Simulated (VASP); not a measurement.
# PbO (P4/nmm) in VASP: settings compared

Aim: see how the results for PbO move with the level of theory and the settings. Levels: r2SCAN, PBE. Tasks: G0W0 quasiparticle levels.

Everything below comes from runs of VASP 6.6.1. Logs are shortened: lines on timing, memory, paths and dates and some standing lists are left out, and cuts for length are marked.

## Step 1: The cell of the first run

Symmetry: P4/nmm, No. 129, tetragonal system. Conventional cell: a = 3.980 Å, b = 3.980 Å, c = 5.001 Å, α = 90.00°, β = 90.00°, γ = 90.00°. Pb (site symmetry 4mm) has 4 O at 2.32 Å within 3.1 Å. Within 3.1 Å of O (site symmetry -4m2) lie 4 Pb at 2.32 Å and 4 O at 2.81 Å.

## Step 2: G0W0 quasiparticle levels, r2SCAN

POSCAR

```
PbO
1.0
    3.9804039053      0.0000000000      0.0000000000
    0.0000000000      3.9804039053      0.0000000000
    0.0000000000      0.0000000000      5.0009130197
Pb O
2 2
Direct
    0.0000000000      0.5000000000      0.2366325589
    0.5000000000      0.0000000000      0.7633674411
    0.0000000000      0.0000000000      0.0000000000
    0.5000000000      0.5000000000      0.0000000000
```

INCAR.step1

```
SYSTEM = PbO
PREC = Accurate
ENCUT = 500
EDIFF = 1E-8
ISMEAR = 0
SIGMA = 0.01
LREAL = .FALSE.
LASPH = .TRUE.
NELM = 80
ALGO = Normal
LWAVE = .TRUE.
LCHARG = .FALSE.
METAGGA = R2SCAN
LMIXTAU = .TRUE.
```

INCAR.step2

```
SYSTEM = PbO
PREC = Accurate
ENCUT = 500
EDIFF = 1E-8
ISMEAR = 0
SIGMA = 0.01
LREAL = .FALSE.
LASPH = .TRUE.
NELM = 1
ALGO = Exact
LWAVE = .TRUE.
LCHARG = .FALSE.
METAGGA = R2SCAN
LMIXTAU = .TRUE.
NBANDS = 127
LOPTICS = .TRUE.
ISTART = 1
```

INCAR.step3

```
SYSTEM = PbO
PREC = Accurate
ENCUT = 500
EDIFF = 1E-8
ISMEAR = 0
SIGMA = 0.01
LREAL = .FALSE.
LASPH = .TRUE.
ALGO = EVGW0
LWAVE = .FALSE.
LCHARG = .FALSE.
METAGGA = R2SCAN
LMIXTAU = .TRUE.
NELMGW = 1
NBANDS = 127
ENCUTGW = 150.0
NOMEGA = 96
PRECFOCK = Fast
ISTART = 1
NBANDSGW = 30
OMEGAMAX = 20
```

KPOINTS

```
regular mesh
0
G
  4 4 2
  0 0 0
```

Potentials or basis: VASP PAW PBE potentials, release 64 (Pb_d_GW, O_GW).

Started as:

```
> cat potpaw_PBE.64/Pb_d_GW/POTCAR potpaw_PBE.64/O_GW/POTCAR > POTCAR
> cp INCAR.step1 INCAR
> mpirun -np 1 vasp_std > vasp.out
> cp INCAR.step2 INCAR
> mpirun -np 1 vasp_std > vasp.out
> cp INCAR.step3 INCAR
> mpirun -np 1 vasp_std > vasp.out
```

OUTCAR:

```text
SYSTEM = PbO
   PREC = Accurate
   ENCUT = 500
   EDIFF = 1E-8
   ISMEAR = 0
   LREAL = .FALSE.
   LASPH = .TRUE.
   METAGGA = R2SCAN
   NELMGW = 1
   ENCUTGW = 150.0
   PRECFOCK = Fast
   ISTART = 1

 ion  position               nearest neighbor table
   1  0.000  0.500  0.237-   3 2.32   4 2.32   3 2.32   4 2.32
   2  0.500  0.000  0.763-   3 2.32   4 2.32   4 2.32   3 2.32
   3  0.000  0.000  0.000-   1 2.32   2 2.32   1 2.32   2 2.32
   4  0.500  0.500  0.000-   1 2.32   2 2.32   2 2.32   1 2.32

  LATTYP: Found a simple tetragonal cell.
 ALAT       =     3.9804039053
 C/A-ratio  =     1.2563833065

  Lattice vectors:

 A1 = (   3.9804039053,   0.0000000000,   0.0000000000)
 A2 = (   0.0000000000,   3.9804039053,   0.0000000000)
 A3 = (   0.0000000000,   0.0000000000,   5.0009130197)

Analysis of symmetry for initial positions (statically):
=====================================================================
 Subroutine PRICEL returns:
 Original cell was already a primitive cell.

 Routine SETGRP: Setting up the symmetry group for a
 simple tetragonal supercell.

 Subroutine GETGRP returns: Found 16 space group operations
 (whereof  8 operations were pure point group operations)
 out of a pool of 16 trial point group operations.

The static configuration has the point symmetry D_2d.
 The point group associated with its full space group is D_4h.

Analysis of symmetry for dynamics (positions and initial velocities):
=====================================================================
 Subroutine PRICEL returns:
 Original cell was already a primitive cell.

 Routine SETGRP: Setting up the symmetry group for a
 simple tetragonal supercell.

 Subroutine GETGRP returns: Found 16 space group operations
 (whereof  8 operations were pure point group operations)
 out of a pool of 16 trial point group operations.

The dynamic configuration has the point symmetry D_2d.
 The point group associated with its full space group is D_4h.

 Subroutine INISYM returns: Found 16 space group operations
 (whereof  8 operations are pure point group operations),
 and found     1 'primitive' translations

----------------------------------------------------------------------------------------

                                     Primitive cell

  volume of cell :      79.2325

  direct lattice vectors                    reciprocal lattice vectors
     3.980403905  0.000000000  0.000000000     0.251230786  0.000000000  0.000000000
     0.000000000  3.980403905  0.000000000     0.000000000  0.251230786  0.000000000
     0.000000000  0.000000000  5.000913020     0.000000000  0.000000000  0.199963486

  length of vectors
     3.980403905  3.980403905  5.000913020     0.251230786  0.251230786  0.199963486

  position of ions in fractional coordinates (direct lattice)
     0.000000000  0.500000000  0.236632559
     0.500000000  0.000000000  0.763367441
     0.000000000  0.000000000  0.000000000
     0.500000000  0.500000000  0.000000000

  ion indices of the primitive-cell ions
   primitive index   ion index
                 1           1
                 2           2
                 3           3
                 4           4

----------------------------------------------------------------------------------------

 KPOINTS: regular mesh

Automatic generation of k-mesh.
 Grid dimensions read from file:
 generate k-points for:    4    4    2

 Generating k-lattice:

  Cartesian coordinates                     Fractional coordinates (reciprocal lattice)
     0.062807696  0.000000000  0.000000000     0.250000000  0.000000000  0.000000000
     0.000000000  0.062807696  0.000000000     0.000000000  0.250000000  0.000000000
     0.000000000  0.000000000  0.099981743     0.000000000  0.000000000  0.500000000

  Length of vectors
     0.062807696  0.062807696  0.099981743

  Shift w.r.t. Gamma in fractional coordinates (k-lattice)
     0.000000000  0.000000000  0.000000000

 Subroutine IBZKPT returns following result:
 ===========================================

 Found     12 irreducible k-points:

 Following reciprocal coordinates:
            Coordinates               Weight
  0.000000  0.000000  0.000000      1.000000
  0.250000  0.000000  0.000000      4.000000
  0.500000  0.000000  0.000000      2.000000
  0.250000  0.250000  0.000000      4.000000
  0.500000  0.250000  0.000000      4.000000
  0.500000  0.500000  0.000000      1.000000
  0.000000  0.000000  0.500000      1.000000
  0.250000  0.000000  0.500000      4.000000
  0.500000  0.000000  0.500000      2.000000
  0.250000  0.250000  0.500000      4.000000
  0.500000  0.250000  0.500000      4.000000
  0.500000  0.500000  0.500000      1.000000
   k-points           NKPTS =     12   k-points in BZ     NKDIM =     32   number of bands    NBANDS=    127
   number of dos      NEDOS =    301   number of ions     NIONS =      4
   total plane-waves  NPLWV =  32400
   dimension x,y,z NGX =    30 NGY =   30 NGZ =   36
   dimension x,y,z NGXF=    60 NGYF=   60 NGZF=   72
   ions per type =               2   2
   NGX,Y,Z   is equivalent  to a cutoff of  12.53, 12.53, 11.97 a.u.
   NGXF,Y,Z  is equivalent  to a cutoff of  25.06, 25.06, 23.94 a.u.
 SYSTEM =  PbO
   PREC   = accura    normal or accurate (medium, high low for compatibility)
   ISTART =      1    job   : 0-new  1-cont  2-samecut
   ICHARG =      0    charge: 1-file 2-atom 10-const
   ISPIN  =      1    spin polarized calculation?
   LNONCOLLINEAR =      F non collinear calculations
   LSORBIT =      F    spin-orbit coupling
   LASPH  =      T    aspherical Exc in radial PAW
   ENCUT  =  500.0 eV  36.75 Ry    6.06 a.u.   7.26  7.26  9.12*2*pi/ulx,y,z
   NELM   =     60;   NELMIN=  2; NELMDL=  0     # of ELM steps
   EDIFF  = 0.1E-07   stopping-criterion for ELM
   LREAL  =      F    real-space projection
   EDIFFG = 0.1E-06   stopping-criterion for IOM
   NSW    =      0    number of steps for IOM
   IBRION =     -1    ionic relax: 0-MD 1-quasi-New 2-CG
   NFREE  =      0    steps in history (QN), initial steepest desc. (CG)
   ISIF   =      0    stress and relaxation
   ISYM   =      3    0-nonsym 1-usesym 2-fastsym
   POTIM  = 0.5000    time-step for ionic-motion
   TEBEG  =    0.0;   TEEND  =   0.0 temperature during run
   PSTRESS=    0.0 pullay stress
   NELECT =      44.0000    total number of electrons
   NUPDOWN=      -1.0000    fix difference up-down
   EMIN   =  10.00;   EMAX   =-10.00  energy-range for DOS
   EFERMI =   0.00;   METHOD = LEGACY
   ISMEAR =     0;   SIGMA  =   0.01  broadening in eV -4-tet -1-fermi 0-gaus
   EFERMI_NEDOS =   21; number of points for ismear=-14 and -15
   IALGO  =     38    algorithm
   IMIX   =      4    mixing-type and parameters
     AMIX     =   0.40;   BMIX     =  1.00
     AMIX_MAG =   1.60;   BMIX_MAG =  1.00
  volume/ion in A,a.u.               =      19.81       133.67
  Fermi-wavevector in a.u.,A,eV,Ry     =   1.345626  2.542865 24.636214  1.810711
  Thomas-Fermi vector in A             =   2.473524
   LORBIT       =      0    0 simple, 1 ext, 2 COOP (PROOUT), +10 PAW based schemes
   METAGGA = R2SCAN    functional components
   LHFCALC =     T    Hartree Fock is set to
   PRECFOCK=fast      Normal, Fast or Accurate (Low or Medium for compatibility)
   ENCUT4O =  -1.0   cutoff for four orbital integrals eV
   NKREDX  =     1    reduce k-point grid by
   NKREDY  =     1    reduce k-point grid by
   NKREDZ  =     1    reduce k-point grid by
   AEXX    =    1.0000 exact exchange contribution
   HFSCREEN=    0.0000 screening length (either q_TF or 0.3 A-1)
   HFSCREENC=   0.0000 screening length for correlation (either q_TF or 0.3 A-1)
   ENCUTFOCK=  -1.0 apply spherical cutoff to Coloumb kernel
   IVDW    =     0    specifies the selected vdW correction
   LEPSILON=     F    determine dielectric tensor
   LRPA    =     F    only Hartree local field effects (RPA)
   LRPAFORCE           =     F    calculate RPA forces
   ENCUTGW             = 150.0    cutoff for response function in eV
   ENCUTGWSOFT         = 120.0    soft cutoff for Coulomb kernel in GW response function in eV
   ENCUTLF             =  -1.0    cutoff for local field effects
   NELMGW              =     1    number of iterations in solving QP/BSE equation
   NELMHF              =     1    number of iterations in the inner HF iteration
   NKREDLFX            =     1    NKREDLFY  =   1   NKREDLFZ  =   1
 non-spin polarized calculation
 Gauss-broadening in eV      SIGMA  =   0.01
  energy-cutoff  :      500.00
  volume of cell :       79.23
 maximum number of plane-waves:      2040
 NGX is ok and might be reduce to    30
  NGX = 16; NGY = 16; NGZ = 20
   NGX = 15   NGY = 15   NGZ = 19
 maximum number of plane-waves:       344

 QP shifts <psi_nk| G(iteration)W_0 |psi_nk>: iteration 1
 for sc-GW calculations column KS-energies equals QP-energies in previous step
 and V_xc(KS)=  KS-energies - (<T + V_ion + V_H > + <T+V_H+V_ion>^1  + <V_x>^1)

 k-point   1 :       0.0000    0.0000    0.0000
  band No.  KS-energies  QP-energies   sigma(KS)   V_xc(KS)     V^pw_x(r,r')   Z            occupation Imag(sigma)

      1    -138.9433    -161.6830     -28.7285       2.3720     -36.1557       0.7312       2.0000       0.1049
      2    -138.9433    -161.6830     -28.7285       2.3720     -36.1557       0.7312       2.0000       0.1049
      3     -17.2296     -17.0005     -19.3913     -19.7606     -29.9098       0.6203       2.0000       1.3193
      4     -16.5943     -18.0721     -20.4060     -18.0940     -29.5476       0.6392       2.0000       0.8407
      5     -14.2708     -21.4380     -20.2390     -10.7891     -25.3600       0.7584       2.0000       0.2911
      6     -14.2708     -21.4380     -20.2390     -10.7891     -25.3600       0.7584       2.0000       0.2911
[... 22 lines left out ...]
     29      10.1546      10.1486      -8.7538      -8.7461      -4.5323       0.7766       0.0000      -0.1550
     30      10.9066      10.4559      -7.1885      -6.6324      -2.6606       0.8104       0.0000      -0.2630

 k-point   2 :       0.2500    0.0000    0.0000
  band No.  KS-energies  QP-energies   sigma(KS)   V_xc(KS)     V^pw_x(r,r')   Z            occupation Imag(sigma)

      1    -138.9432    -161.8149     -28.7285       2.3727     -36.1556       0.7354       2.0000       0.1049
      2    -138.9432    -161.8149     -28.7285       2.3727     -36.1556       0.7354       2.0000       0.1049
      3     -17.0952     -17.1133     -19.6398     -19.6108     -29.9485       0.6256       2.0000       1.2436
      4     -16.6519     -17.9129     -20.3601     -18.3650     -29.6608       0.6321       2.0000       0.8917
      5     -14.2410     -21.4288     -20.2640     -10.7847     -25.3734       0.7583       2.0000       0.2798
      6     -14.2353     -21.4349     -20.2530     -10.7671     -25.3630       0.7590       2.0000       0.2747
[... 22 lines left out ...]
     29      10.6921      10.5460      -8.2724      -8.0850      -3.9418       0.7799       0.0000      -0.1890
     30      13.7667      13.5977      -8.7633      -8.5437      -3.9508       0.7697       0.0000      -0.3635

 k-point   3 :       0.5000    0.0000    0.0000
  band No.  KS-energies  QP-energies   sigma(KS)   V_xc(KS)     V^pw_x(r,r')   Z            occupation Imag(sigma)
[... 301 lines left out ...]
     29      13.7624      13.6281      -8.7336      -8.5622      -4.0288       0.7834       0.0000      -0.2877
     30      13.7624      13.6281      -8.7336      -8.5622      -4.0288       0.7834       0.0000      -0.2877

 k-point  12 :       0.5000    0.5000    0.5000
  band No.  KS-energies  QP-energies   sigma(KS)   V_xc(KS)     V^pw_x(r,r')   Z            occupation Imag(sigma)

      1    -138.9434    -161.6588     -28.7281       2.3713     -36.1552       0.7304       2.0000       0.1049
      2    -138.9434    -161.6588     -28.7281       2.3713     -36.1552       0.7304       2.0000       0.1049
      3     -16.7911     -17.6949     -20.2720     -18.8520     -29.8651       0.6365       2.0000       1.0140
      4     -16.7911     -17.6949     -20.2720     -18.8520     -29.8651       0.6365       2.0000       1.0140
      5     -14.1368     -21.3330     -20.2474     -10.6532     -25.2276       0.7501       2.0000       0.1517
      6     -14.1368     -21.3330     -20.2474     -10.6532     -25.2276       0.7501       2.0000       0.1517
[... 22 lines left out ...]
     29      13.9178      13.7459      -8.7587      -8.5432      -4.1366       0.7975       0.0000      -0.2817
     30      13.9178      13.7459      -8.7587      -8.5432      -4.1366       0.7975       0.0000      -0.2817
```

Run time: 8.1 min. Hardware: 1 thread of Intel Xeon 6975P-C (Granite Rapids), shared host; peak memory 1.3 GiB.

Results:

```yaml
Quasiparticle_gap: 1.78 eV
Least_direct_quasiparticle_gap: 2.38 eV
Band_gap_of_the_starting_levels_on_the_mesh: 1.54 eV
Least_direct_gap_of_the_starting_levels_on_the_mesh: 2.69 eV
```

Caveat: the k points lie up to 0.63 Å⁻¹ apart; bands, screening cutoff and mesh are small and nothing is extrapolated, so the quasiparticle values aren't converged; spin-orbit coupling is left out, which moves the levels of the heavy elements.

## Step 3: G0W0 quasiparticle levels, PBE

POSCAR is that of step 2.

INCAR.step1

```
PREC = Accurate
ENCUT = 500
EDIFF = 1E-8
ISMEAR = 0
SIGMA = 0.01
LREAL = F
LASPH = T
NELM = 60
ALGO = Normal
LWAVE = T
LCHARG = F
GGA = PE
```

INCAR.step2

```
PREC = Accurate
ENCUT = 500
EDIFF = 1E-8
ISMEAR = 0
SIGMA = 0.01
LREAL = F
LASPH = T
NELM = 1
ALGO = Exact
LWAVE = T
LCHARG = F
GGA = PE
NBANDS = 127
LOPTICS = T
ISTART = 1
```

INCAR.step3

```
PREC = Accurate
ENCUT = 500
EDIFF = 1E-8
ISMEAR = 0
SIGMA = 0.01
LREAL = F
LASPH = T
ALGO = EVGW0
LWAVE = F
LCHARG = F
GGA = PE
NELMGW = 1
NBANDS = 127
ENCUTGW = 150.0
NOMEGA = 96
PRECFOCK = Fast
ISTART = 1
NBANDSGW = 30
OMEGAMAX = 20
```

KPOINTS

```
Automatic mesh
0
Gamma
  4 4 2
```

Potentials or basis: VASP PAW PBE potentials, release 64 (Pb_d_GW, O_GW).

Started as:

```
> cat potpaw_PBE.64/Pb_d_GW/POTCAR potpaw_PBE.64/O_GW/POTCAR > POTCAR
> cp INCAR.step1 INCAR
> mpirun -np 1 vasp_std > vasp.out
> cp INCAR.step2 INCAR
> mpirun -np 1 vasp_std > vasp.out
> cp INCAR.step3 INCAR
> mpirun -np 1 vasp_std > vasp.out
```

OUTCAR:

```text
PREC = Accurate
   ENCUT = 500
   EDIFF = 1E-8
   ISMEAR = 0
   LREAL = F
   LASPH = T
   GGA = PE
   NELMGW = 1
   ENCUTGW = 150.0
   PRECFOCK = Fast
   ISTART = 1

 ion  position               nearest neighbor table
   1  0.000  0.500  0.237-   3 2.32   4 2.32   3 2.32   4 2.32
   2  0.500  0.000  0.763-   3 2.32   4 2.32   4 2.32   3 2.32
   3  0.000  0.000  0.000-   1 2.32   2 2.32   1 2.32   2 2.32
   4  0.500  0.500  0.000-   1 2.32   2 2.32   2 2.32   1 2.32

  LATTYP: Found a simple tetragonal cell.
 ALAT       =     3.9804039053
 C/A-ratio  =     1.2563833065

  Lattice vectors:

 A1 = (   3.9804039053,   0.0000000000,   0.0000000000)
[... 157 lines left out ...]
   ENCUTFOCK=  -1.0 apply spherical cutoff to Coloumb kernel
   IVDW    =     0    specifies the selected vdW correction
   LEPSILON=     F    determine dielectric tensor
   LRPA    =     F    only Hartree local field effects (RPA)
   LRPAFORCE           =     F    calculate RPA forces
   ENCUTGW             = 150.0    cutoff for response function in eV
   ENCUTGWSOFT         = 120.0    soft cutoff for Coulomb kernel in GW response function in eV
   ENCUTLF             =  -1.0    cutoff for local field effects
   NELMGW              =     1    number of iterations in solving QP/BSE equation
   NELMHF              =     1    number of iterations in the inner HF iteration
   NKREDLFX            =     1    NKREDLFY  =   1   NKREDLFZ  =   1
 non-spin polarized calculation
 Gauss-broadening in eV      SIGMA  =   0.01
  energy-cutoff  :      500.00
  volume of cell :       79.23
 maximum number of plane-waves:      2040
 NGX is ok and might be reduce to    30
  NGX = 16; NGY = 16; NGZ = 20
   NGX = 15   NGY = 15   NGZ = 19
 maximum number of plane-waves:       344

 QP shifts <psi_nk| G(iteration)W_0 |psi_nk>: iteration 1
 for sc-GW calculations column KS-energies equals QP-energies in previous step
 and V_xc(KS)=  KS-energies - (<T + V_ion + V_H > + <T+V_H+V_ion>^1  + <V_x>^1)

 k-point   1 :       0.0000    0.0000    0.0000
  band No.  KS-energies  QP-energies   sigma(KS)   V_xc(KS)     V^pw_x(r,r')   Z            occupation Imag(sigma)

      1    -135.9760    -160.2881     -28.5116       5.4402     -36.1581       0.7161       2.0000       0.1034
      2    -135.9760    -160.2881     -28.5116       5.4402     -36.1581       0.7161       2.0000       0.1034
      3     -15.9380     -16.4243     -18.9255     -18.0981     -29.6326       0.5877       2.0000       1.3435
      4     -15.3902     -17.8660     -19.9908     -15.9773     -29.0344       0.6169       2.0000       0.9707
      5     -13.5074     -20.7991     -20.0241      -9.9810     -25.3224       0.7260       2.0000       0.7579
      6     -13.5074     -20.7991     -20.0241      -9.9810     -25.3224       0.7260       2.0000       0.7579
[... 396 lines left out ...]
     29      13.6576      13.5870      -8.9100      -8.8196      -4.1710       0.7809       0.0000      -0.2927
     30      13.6576      13.5870      -8.9100      -8.8196      -4.1710       0.7809       0.0000      -0.2927
```

OUTCAR.step1:

```text
PREC = Accurate
   ENCUT = 500
   EDIFF = 1E-8
   ISMEAR = 0
   LREAL = F
[... 564 lines left out ...]
      0.00000      1.99020      1.18338         0.000000      0.000000      0.364560
      1.99020      0.00000      3.81753        -0.000000      0.000000     -0.364560
      0.00000      0.00000      0.00000        -0.000000      0.000000     -0.000000
      1.99020      1.99020      0.00000        -0.000000     -0.000000     -0.000000
 -----------------------------------------------------------------------------------
    total drift:                                0.000000      0.000000      0.000000

  FREE ENERGIE OF THE ION-ELECTRON SYSTEM (eV)
  ---------------------------------------------------
  free  energy   TOTEN  =       -21.4238539777 eV

  energy  without entropy=      -21.4238539777  energy(sigma->0) =      -21.42385398
```

OUTCAR.step2:

```text
PREC = Accurate
   ENCUT = 500
   EDIFF = 1E-8
   ISMEAR = 0
   LREAL = F
[... 996 lines left out ...]
     0.00000     7.84566     7.84566     6.66822     0.00000     0.00000    -0.00000
     2.42327     8.66757     8.66757     8.61168     0.00000     0.00000    -0.00000
     4.84655     2.86319     2.86319     2.07444     0.00000     0.00000    -0.00000
     7.26982    -0.26924    -0.26924    -0.87159     0.00000     0.00000    -0.00000
     9.69310     0.20400     0.20400     0.40615     0.00000     0.00000    -0.00000
    12.11637     0.80856     0.80856     1.00781     0.00000     0.00000    -0.00000
[... 92 lines left out ...]
   237.48088     0.98526     0.98526     0.98530    -0.00000    -0.00000     0.00000
   239.90416     0.98557     0.98557     0.98560    -0.00000    -0.00000     0.00000
```

It took 8.3 min on 1 thread of Intel Xeon Platinum 8559C (Emerald Rapids), shared host; peak memory 1.3 GiB.

What came out:

| Item | Value |
| --- | --- |
| Quasiparticle gap | 1.60 eV |
| Least direct quasiparticle gap | 2.19 eV |
| Band gap of the starting levels on the mesh | 1.23 eV |
| Least direct gap of the starting levels on the mesh | 2.27 eV |

Caveat: the k points lie up to 0.63 Å⁻¹ apart; bands, screening cutoff and mesh are small and nothing is extrapolated, so the quasiparticle values aren't converged; spin-orbit coupling is left out, which moves the levels of the heavy elements.
